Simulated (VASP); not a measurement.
Wanted: the native input for a VASP 6.6.1 run.

```yaml
Task: single point
Functional: PBEsol
Potentials_or_basis: VASP PAW PBE potentials, release 64 (Mo_sv, Sb)
Cutoff: 500 eV
k_mesh: 10 × 10 × 10
Occupations: gaussian, width 0.05 eV
Spin: no spin polarisation
Dipole_correction: no
Further_INCAR_settings: ALGO = Normal; EDIFF = 1e-06; NBANDS = 16
```

The structure of SbMo lies in POSCAR:

```
SbMo
1.0
    0.0000000000      2.7253349091      2.7253349091
    2.7253349091      0.0000000000      2.7253349091
    2.7253349091      2.7253349091      0.0000000000
Mo Sb
1 1
Direct
    0.5000000000      0.5000000000      0.5000000000
    0.0000000000      0.0000000000      0.0000000000
```

The input as run:

INCAR

```
PREC = Accurate ; ENCUT = 500
EDIFF = 1E-6 ; ISMEAR = 0
SIGMA = 0.05 ; LREAL = False
LASPH = True ; NELM = 120
ALGO = Normal ; ISIF = 2
LWAVE = False ; LCHARG = False
GGA = PS ; NBANDS = 16
GGA_COMPAT = False
```

KPOINTS

```
Automatic mesh
0
Gamma
  10 10 10
```

Potentials or basis: VASP PAW PBE potentials, release 64 (Mo_sv, Sb).

Command:

```sh
$ cat potpaw_PBE.64/Mo_sv/POTCAR potpaw_PBE.64/Sb/POTCAR > POTCAR
$ mpirun -np 1 vasp_std > vasp.out
```

Results of the run:

- Pressure: 0.1 GPa
- Band gap on the k mesh: zero (an odd number of electrons rules out a gap without spin polarisation)

Caveat: the PAW data sets were made with another functional, which shifts forces and pressure a little; spin-orbit coupling is left out, which moves the levels of the heavy elements; an odd number of electrons without spin polarisation forces a metal; a magnetic or distorted state may lie lower.

Wall time 22 s on 1 thread of Intel(R) Xeon(R) Processor (Emerald Rapids) (shared host), peak memory 0.17 GiB.
